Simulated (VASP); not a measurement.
# Cr (Im-3m) in VASP: notebook

Cr is run at these levels: LDA; tasks: single point.

All numbers are computed with VASP 6.6.1; they aren't measurements. Logs are shortened: lines on timing, memory, paths and dates and some standing lists are left out, and cuts for length are marked.

## Step 1: The cell of the first run

Symmetry: Im-3m, No. 229, cubic system. The conventional cell has a = 2.788 Å, b = 2.788 Å, c = 2.788 Å, α = 90.00°, β = 90.00°, γ = 90.00°. Cr (site symmetry m-3m) has 14 Cr at 2.41 to 2.79 Å within 3.2 Å.

## Step 2: Single point, LDA, collinear spin, ferromagnetic start

Input file INCAR:

```
ALGO = Normal ; EDIFF = 1E-6
ENCUT = 520 ; ISIF = 2
ISMEAR = -1 ; ISPIN = 2
LASPH = True ; LCHARG = True
LELF = True ; LMAXMIX = 4
LORBIT = 11 ; LREAL = False
LVHAR = True ; LWAVE = False
MAGMOM = 1.5 ; NBANDS = 16
NELM = 150 ; PREC = Accurate
SIGMA = 0.05
```

Input file KPOINTS:

```
k-points
0
Gamma
  17 17 17
```

Input file POSCAR:

```
Cr
1.0
   -1.3938676992      1.3938676992      1.3938676992
    1.3938676992     -1.3938676992      1.3938676992
    1.3938676992      1.3938676992     -1.3938676992
Cr
1
Direct
    0.0000000000      0.0000000000      0.0000000000
```

Potentials or basis: VASP PAW LDA potentials, release 64 (Cr_pv).

Started as:

```bash
cat potpaw_LDA.64/Cr_pv/POTCAR > POTCAR
mpirun -np 1 vasp_std > vasp.out
```

OUTCAR:

```text
EDIFF = 1E-6
   ENCUT = 520
   ISIF = 2
   ISMEAR = -1
   ISPIN = 2
   LASPH = True
   LORBIT = 11
   LREAL = False
   NELM = 150
   PREC = Accurate

 ion  position               nearest neighbor table
   1  0.000  0.000  0.000-

  LATTYP: Found a body centered cubic cell.
 ALAT       =     2.7877353984

  Lattice vectors:

 A1 = (  -1.3938676992,   1.3938676992,   1.3938676992)
 A2 = (   1.3938676992,  -1.3938676992,   1.3938676992)
 A3 = (   1.3938676992,   1.3938676992,  -1.3938676992)

Analysis of symmetry for initial positions (statically):
=====================================================================
 Subroutine PRICEL returns:
 Original cell was already a primitive cell.

 Routine SETGRP: Setting up the symmetry group for a
 body centered cubic supercell.

 Subroutine GETGRP returns: Found 48 space group operations
 (whereof 48 operations were pure point group operations)
 out of a pool of 48 trial point group operations.

The static configuration has the point symmetry O_h .

Analysis of symmetry for dynamics (positions and initial velocities):
=====================================================================
 Subroutine PRICEL returns:
 Original cell was already a primitive cell.

 Routine SETGRP: Setting up the symmetry group for a
 body centered cubic supercell.

 Subroutine GETGRP returns: Found 48 space group operations
 (whereof 48 operations were pure point group operations)
 out of a pool of 48 trial point group operations.

The dynamic configuration has the point symmetry O_h .

Analysis of structural, dynamic, and magnetic symmetry:
=====================================================================
 Subroutine PRICEL returns:
 Original cell was already a primitive cell.

 Routine SETGRP: Setting up the symmetry group for a
 body centered cubic supercell.

 Subroutine GETGRP returns: Found 48 space group operations
 (whereof 48 operations were pure point group operations)
 out of a pool of 48 trial point group operations.

The overall configuration has the point symmetry O_h .

 Subroutine INISYM returns: Found 48 space group operations
 (whereof 48 operations are pure point group operations),
 and found     1 'primitive' translations

----------------------------------------------------------------------------------------

                                     Primitive cell

  volume of cell :      10.8324

  direct lattice vectors                    reciprocal lattice vectors
    -1.393867699  1.393867699  1.393867699     0.000000000  0.358714102  0.358714102
     1.393867699 -1.393867699  1.393867699     0.358714102  0.000000000  0.358714102
     1.393867699  1.393867699 -1.393867699     0.358714102  0.358714102  0.000000000

  length of vectors
     2.414249674  2.414249674  2.414249674     0.507298348  0.507298348  0.507298348

  position of ions in fractional coordinates (direct lattice)
     0.000000000  0.000000000  0.000000000

  ion indices of the primitive-cell ions
   primitive index   ion index
                 1           1

----------------------------------------------------------------------------------------

 KPOINTS: k-points

Automatic generation of k-mesh.
 Grid dimensions read from file:
 generate k-points for:   17   17   17

 Generating k-lattice:

  Cartesian coordinates                     Fractional coordinates (reciprocal lattice)
     0.000000000  0.021100830  0.021100830     0.058823529  0.000000000  0.000000000
     0.021100830  0.000000000  0.021100830     0.000000000  0.058823529  0.000000000
     0.021100830  0.021100830  0.000000000     0.000000000  0.000000000  0.058823529

  Length of vectors
     0.029841079  0.029841079  0.029841079

  Shift w.r.t. Gamma in fractional coordinates (k-lattice)
     0.000000000  0.000000000  0.000000000

 Subroutine IBZKPT returns following result:
 ===========================================

 Found    165 irreducible k-points:

 Following reciprocal coordinates:
            Coordinates               Weight
  0.000000  0.000000  0.000000      1.000000
  0.058824  0.000000  0.000000     12.000000
  0.117647  0.000000  0.000000     12.000000
  0.176471  0.000000  0.000000     12.000000
  0.235294  0.000000  0.000000     12.000000
  0.294118  0.000000  0.000000     12.000000
[... 16 lines left out ...]
  0.411765  0.117647  0.000000     48.000000
  0.176471  0.176471  0.000000     24.000000
 [... further k-points ...]
   k-points           NKPTS =    165   k-points in BZ     NKDIM =    165   number of bands    NBANDS=     16
   number of dos      NEDOS =    301   number of ions     NIONS =      1
   total plane-waves  NPLWV =   5832
   dimension x,y,z NGX =    18 NGY =   18 NGZ =   18
   dimension x,y,z NGXF=    36 NGYF=   36 NGZF=   36
   ions per type =               1
   NGX,Y,Z   is equivalent  to a cutoff of  12.39, 12.39, 12.39 a.u.
   NGXF,Y,Z  is equivalent  to a cutoff of  24.79, 24.79, 24.79 a.u.
 SYSTEM =  unknown system
   PREC   = accura    normal or accurate (medium, high low for compatibility)
   ISTART =      0    job   : 0-new  1-cont  2-samecut
   ICHARG =      2    charge: 1-file 2-atom 10-const
   ISPIN  =      2    spin polarized calculation?
   LNONCOLLINEAR =      F non collinear calculations
   LSORBIT =      F    spin-orbit coupling
   LASPH  =      T    aspherical Exc in radial PAW
   ENCUT  =  520.0 eV  38.22 Ry    6.18 a.u.   4.49  4.49  4.49*2*pi/ulx,y,z
   NELM   =    150;   NELMIN=  2; NELMDL= -5     # of ELM steps
   EDIFF  = 0.1E-05   stopping-criterion for ELM
   LREAL  =      F    real-space projection
   EDIFFG = 0.1E-04   stopping-criterion for IOM
   NSW    =      0    number of steps for IOM
   IBRION =     -1    ionic relax: 0-MD 1-quasi-New 2-CG
   NFREE  =      0    steps in history (QN), initial steepest desc. (CG)
   ISIF   =      2    stress and relaxation
   ISYM   =      2    0-nonsym 1-usesym 2-fastsym
   POTIM  = 0.5000    time-step for ionic-motion
   TEBEG  =    0.0;   TEEND  =   0.0 temperature during run
   PSTRESS=    0.0 pullay stress
   NELECT =      12.0000    total number of electrons
   NUPDOWN=      -1.0000    fix difference up-down
   EMIN   =  10.00;   EMAX   =-10.00  energy-range for DOS
   EFERMI =   0.00;   METHOD = LEGACY
   ISMEAR =    -1;   SIGMA  =   0.05  broadening in eV -4-tet -1-fermi 0-gaus
   EFERMI_NEDOS =   21; number of points for ismear=-14 and -15
   IALGO  =     38    algorithm
   IMIX   =      4    mixing-type and parameters
     AMIX     =   0.40;   BMIX     =  1.00
     AMIX_MAG =   1.60;   BMIX_MAG =  1.00
  volume/ion in A,a.u.               =      10.83        73.10
  Fermi-wavevector in a.u.,A,eV,Ry     =   1.693923  3.201051 39.040224  2.869376
  Thomas-Fermi vector in A             =   2.775241
   LORBIT       =     11    0 simple, 1 ext, 2 COOP (PROOUT), +10 PAW based schemes
   GGA     = CA    functional components
   LHFCALC =     F    Hartree Fock is set to
   AEXX    =    0.0000 exact exchange contribution
   IVDW    =     0    specifies the selected vdW correction
   LEPSILON=     F    determine dielectric tensor
   LRPA    =     F    only Hartree local field effects (RPA)
 spin polarized calculation
  energy-cutoff  :      520.00
  volume of cell :       10.83
 maximum number of plane-waves:       321
 NGX is ok and might be reduce to    18
   NGX =  9   NGY =  9   NGZ =  9

 number of electron      12.0000011 magnetization       0.0002822

 number of electron      12.0000011 magnetization      -0.0000375

 Free energy of the ion-electron system (eV)
  ---------------------------------------------------
  ext. energy  EPLUGINS =         0.00000000
  ---------------------------------------------------
  free energy    TOTEN  =       -10.63555277 eV

  energy without entropy =      -10.63176791  energy(sigma->0) =      -10.63366034

 E-fermi :  11.7596     XC(G=0): -14.3826

 val. band max:       11.7433653672   @ k =  -0.2941   0.3529   0.1765
 cond. band min:      11.7730131329   @ k =  -0.2353   0.3529   0.1176
 fundamental gap:      0.0296477657
 Fermi energy:        11.7596005505

 spin component 1

 k-point     1 :       0.0000    0.0000    0.0000
  band No.  band energies     occupation
      1     -30.5024      1.00000
      2     -30.5024      1.00000
      3     -30.5024      1.00000
      4       3.7367      1.00000
      5      10.7332      1.00000
      6      10.7332      1.00000
[... 8 lines left out ...]
     15      42.7836      0.00000
     16      47.8162      0.00000

 k-point     2 :       0.0588    0.0000    0.0000
  band No.  band energies     occupation
      1     -30.5435      1.00000
      2     -30.5148      1.00000
      3     -30.5027      1.00000
      4       3.8984      1.00000
      5      10.6680      1.00000
      6      10.7228      1.00000
[... 8 lines left out ...]
     15      43.1001      0.00000
     16      46.0663      0.00000

 k-point     3 :       0.1176    0.0000    0.0000
  band No.  band energies     occupation
      1     -30.6604      1.00000
      2     -30.5500      1.00000
      3     -30.5036      1.00000
      4       4.3661      1.00000
      5      10.4848      1.00000
      6      10.6711      1.00000
[... 8 lines left out ...]
     15      43.4684      0.00000
     16      43.8443      0.00000
[... 362 lines left out ...]
 k-point    23 :       0.4118    0.1176    0.0000
  band No.  band energies     occupation
      1     -31.5973      1.00000
      2     -30.9075      1.00000
      3     -30.5656      1.00000
      4       7.3459      1.00000
      5       9.1178      1.00000
      6      11.5526      0.98431
[... 8 lines left out ...]
     15      43.3031      0.00000
     16      44.4098      0.00000

 k-point    24 :       0.1765    0.1765    0.0000
  band No.  band energies     occupation
      1     -31.2395      1.00000
      2     -30.7408      1.00000
      3     -30.5774      1.00000
      4       7.0625      1.00000
      5       9.6534      1.00000
      6       9.8921      1.00000
[... 8 lines left out ...]
     15      42.1222      0.00000
     16      45.7384      0.00000

 [... further k-points ...]

 spin component 2

 k-point     1 :       0.0000    0.0000    0.0000
  band No.  band energies     occupation
      1     -30.5024      1.00000
      2     -30.5024      1.00000
      3     -30.5024      1.00000
      4       3.7367      1.00000
      5      10.7332      1.00000
      6      10.7332      1.00000
[... 8 lines left out ...]
     15      42.7836      0.00000
     16      47.8161      0.00000

 k-point     2 :       0.0588    0.0000    0.0000
  band No.  band energies     occupation
      1     -30.5435      1.00000
      2     -30.5148      1.00000
      3     -30.5027      1.00000
      4       3.8984      1.00000
      5      10.6679      1.00000
      6      10.7228      1.00000
[... 8 lines left out ...]
     15      43.1001      0.00000
     16      46.0663      0.00000

 k-point     3 :       0.1176    0.0000    0.0000
  band No.  band energies     occupation
      1     -30.6604      1.00000
      2     -30.5500      1.00000
      3     -30.5036      1.00000
      4       4.3661      1.00000
      5      10.4848      1.00000
      6      10.6711      1.00000
[... 8 lines left out ...]
     15      43.4684      0.00000
     16      43.8442      0.00000
[... 362 lines left out ...]
 k-point    23 :       0.4118    0.1176    0.0000
  band No.  band energies     occupation
      1     -31.5973      1.00000
      2     -30.9075      1.00000
      3     -30.5656      1.00000
      4       7.3459      1.00000
      5       9.1178      1.00000
      6      11.5526      0.98432
[... 8 lines left out ...]
     15      43.3031      0.00000
     16      44.4098      0.00000

 k-point    24 :       0.1765    0.1765    0.0000
  band No.  band energies     occupation
      1     -31.2395      1.00000
      2     -30.7408      1.00000
      3     -30.5774      1.00000
      4       7.0625      1.00000
      5       9.6533      1.00000
      6       9.8920      1.00000
[... 8 lines left out ...]
     15      42.1222      0.00000
     16      45.7384      0.00000

 [... further k-points ...]

------------------------ aborting loop because EDIFF is reached ----------------------------------------

  FORCE on cell =-STRESS in cart. coord.  units (eV):
  Direction    XX          YY          ZZ          XY          YZ          ZX
  --------------------------------------------------------------------------------------
  -------------------------------------------------------------------------------------
  Total        0.0122203      0.0122203      0.0122203     -0.0000000     -0.0000000     -0.0000000
  in kB        1.8074547      1.8074547      1.8074547     -0.0000000     -0.0000000     -0.0000000
  external PRESSURE =       1.8074547 kB  Pullay stress =       0.0000000 kB

 VOLUME and BASIS-vectors are now :
 -----------------------------------------------------------------------------
  energy-cutoff  :      520.00
  volume of cell :       10.83
      direct lattice vectors                 reciprocal lattice vectors
    -1.393867699  1.393867699  1.393867699     0.000000000  0.358714102  0.358714102
     1.393867699 -1.393867699  1.393867699     0.358714102  0.000000000  0.358714102
     1.393867699  1.393867699 -1.393867699     0.358714102  0.358714102  0.000000000

 POSITION                                       TOTAL-FORCE (eV/Angst)
 -----------------------------------------------------------------------------------
      0.00000      0.00000      0.00000         0.000000     -0.000000      0.000000
 -----------------------------------------------------------------------------------
    total drift:                                0.000000     -0.000000      0.000000

  FREE ENERGIE OF THE ION-ELECTRON SYSTEM (eV)
  ---------------------------------------------------
  free  energy   TOTEN  =       -10.6355527713 eV

  energy  without entropy=      -10.6317679058  energy(sigma->0) =      -10.63366034

 total charge

# of ion       s       p       d       tot
------------------------------------------
    1        0.449   6.441   4.317  11.207

 magnetization (x)

# of ion       s       p       d       tot
------------------------------------------
    1        0.000  -0.000  -0.000  -0.000
```

Wall time 32 s (1 thread of Intel Xeon 6975P-C, shared host); peak memory 0.15 GiB.

Results:

* Free energy: -10.6356 eV
* Pressure: 0.2 GPa
* Band gap on the k mesh: zero (filled and empty bands overlap)
* Net moment: 0.00 μB per cell
* Valence electrons inside the program's atomic spheres: Cr 11.21

Levels at points of the mesh, in eV from the Fermi level:
Spin up:
```
           k point  band 2  band 3  band 4  band 5  band 6  band 7  band 8  band 9  band 10  band 11
(0.00, 0.00, 0.00)  -42.26  -42.26   -8.02   -1.03   -1.03   -1.03    1.16    1.16     5.37    22.81
```
Spin down:
```csv
k point,band 3,band 4,band 5,band 6,band 7,band 8,band 9,band 10
"(0.00, 0.00, 0.00)",-42.26,-8.02,-1.03,-1.03,-1.03,1.16,1.16,5.37
```

Caveat: the starting moments collapsed, and a magnetic state may lie lower.

## Step 3: Single point, LDA, collinear spin, ferromagnetic start

Input file INCAR:

```
SYSTEM = Cr
ALGO = Normal
EDIFF = 1E-7
ENCUT = 520
ISIF = 2
ISMEAR = -1
ISPIN = 2
LASPH = .True.
LCHARG = .False.
LMAXMIX = 4
LORBIT = 11
LREAL = .False.
LWAVE = .False.
MAGMOM = 1.5
NBANDS = 16
NELM = 150
PREC = Accurate
SIGMA = 0.05
```

Input file KPOINTS:

```
k-points
0
Gamma
  23 23 23
  0 0 0
```

POSCAR is that of step 2.

Potentials or basis: VASP PAW LDA potentials, release 64 (Cr_pv).

Started as:

```bash
cat potpaw_LDA.64/Cr_pv/POTCAR > POTCAR
mpirun -np 1 vasp_std > vasp.out
```

Wall time 76 s (1 thread of Intel Xeon 6975P-C, shared host); peak memory 0.2 GiB.

The run converged. Its results:

| Property | Result |
| --- | --- |
| Free energy | -10.6325 eV |
| Pressure | 0.2 GPa |
| Band gap on the k mesh | zero (filled and empty bands overlap) |
| Net moment | 0.00 μB per cell |
| Valence electrons inside the program's atomic spheres | Cr 11.21 |

Levels at points of the mesh, in eV from the Fermi level:
Spin up:
```csv
k point,band 3,band 4,band 5,band 6,band 7,band 8,band 9,band 10
"(0.00, 0.00, 0.00)",-42.25,-8.02,-1.02,-1.02,-1.02,1.17,1.17,5.38
```
Spin down:
```csv
k point,band 2,band 3,band 4,band 5,band 6,band 7,band 8,band 9,band 10,band 11
"(0.00, 0.00, 0.00)",-42.25,-42.25,-8.02,-1.02,-1.02,-1.02,1.17,1.17,5.38,22.82
```

Caveat: the starting moments collapsed, and a magnetic state may lie lower.

## Step 4: Single point, LDA (volume scaled by 0.88)

Input file INCAR:

```
SYSTEM = Cr
  ALGO = Normal
  EDIFF = 1E-6
  ENCUT = 520
  GGA = CA
  ISIF = 2
  ISMEAR = -1
  LASPH = .True.
  LCHARG = .True.
  LELF = .True.
  LREAL = .False.
  LVHAR = .True.
  LWAVE = .False.
  NBANDS = 12
  NELM = 100
  PREC = Accurate
  SIGMA = 0.1
```

Input file KPOINTS:

```
k-points
0
Gamma
  26 26 26
  0 0 0
```

Input file POSCAR:

```
Cr
1.0
   -1.3360859968      1.3360859968      1.3360859968
    1.3360859968     -1.3360859968      1.3360859968
    1.3360859968      1.3360859968     -1.3360859968
Cr
1
Direct
    0.0000000000      0.0000000000      0.0000000000
```

Started as:

```bash
cat potpaw_LDA.64/Cr_pv/POTCAR > POTCAR
mpirun -np 1 vasp_std > vasp.out
```

Run time: 26 s. Hardware: 1 thread of Intel Xeon Platinum 8488C (Sapphire Rapids), shared host; peak memory 0.16 GiB.

It converged, with:

```
Free energy            : -10.4542 eV
Pressure               : 50.8 GPa
Band gap on the k mesh : zero (band 6 reaches 17.01 eV, above the bottom of band 7 at 12.59 eV)
```

Levels at points of the mesh, in eV from the Fermi level:
| k point | band 3 | band 4 | band 5 | band 6 | band 7 | band 8 | band 9 | band 10 |
| --- | --- | --- | --- | --- | --- | --- | --- | --- |
| (0.00, 0.00, 0.00) | -42.04 | -8.39 | -1.23 | -1.23 | -1.23 | 1.35 | 1.35 | 5.48 |
| (0.50, 0.00, 0.00) | -42.06 | -5.52 | -3.26 | 1.43 | 1.84 | 1.86 | 3.72 | 5.48 |
| (0.50, 0.50, 0.50) | -43.17 | -5.73 | -5.73 | 3.19 | 3.19 | 3.19 | 5.48 | 12.53 |

Caveat: the run has no spin polarisation.

## Step 5: Single point, LDA (volume scaled by 0.92)

Input file INCAR:

```
PREC     = Accurate       # precision mode
ENCUT    = 520            # plane-wave cutoff, eV
EDIFF    = 1E-7           # SCF threshold, eV
ISMEAR   = -1             # smearing method
SIGMA    = 0.1            # smearing width, eV
LREAL    = False          # projectors in reciprocal space
LASPH    = True           # aspherical terms in the spheres
NELM     = 100            # most SCF steps
ALGO     = Normal         # electronic algorithm
ISIF     = 2              # what is computed and relaxed
LWAVE    = False          # write WAVECAR
LCHARG   = True           # write CHGCAR
GGA      = CA             # functional
LELF     = True           # ELF
LVHAR    = True         
NBANDS   = 12             # bands
```

Input file KPOINTS:

```
regular mesh
0
Gamma
  26 26 26
```

Input file POSCAR:

```
Cr
1.0
   -1.3560305192      1.3560305192      1.3560305192
    1.3560305192     -1.3560305192      1.3560305192
    1.3560305192      1.3560305192     -1.3560305192
Cr
1
Direct
    0.0000000000      0.0000000000      0.0000000000
```

Started as:

```bash
cat potpaw_LDA.64/Cr_pv/POTCAR > POTCAR
mpirun -np 1 vasp_std > vasp.out
```

Run time: 27 s. Hardware: 1 thread of Intel Xeon Platinum 8488C (Sapphire Rapids), shared host; peak memory 0.16 GiB.

Results (log left out):

```yaml
Free_energy: -10.5632 eV
Pressure: 30.2 GPa
Band_gap_on_the_k_mesh: zero (band 6 reaches 16.08 eV, above the bottom of band 7 at 11.92 eV)
```

Levels at points of the mesh, in eV from the Fermi level:
```csv
k point,band 2,band 3,band 4,band 5,band 6,band 7,band 8,band 9,band 10,band 11
"(0.00, 0.00, 0.00)",-42.12,-42.12,-8.27,-1.15,-1.15,-1.15,1.29,1.29,5.45,23.43
"(0.50, 0.00, 0.00)",-42.57,-42.13,-5.25,-3.05,1.35,1.67,1.74,3.51,5.45,11.87
"(0.50, 0.50, 0.50)",-43.11,-43.11,-5.37,-5.37,3.01,3.01,3.01,5.45,12.05,12.05
```

Caveat: the run has no spin polarisation.
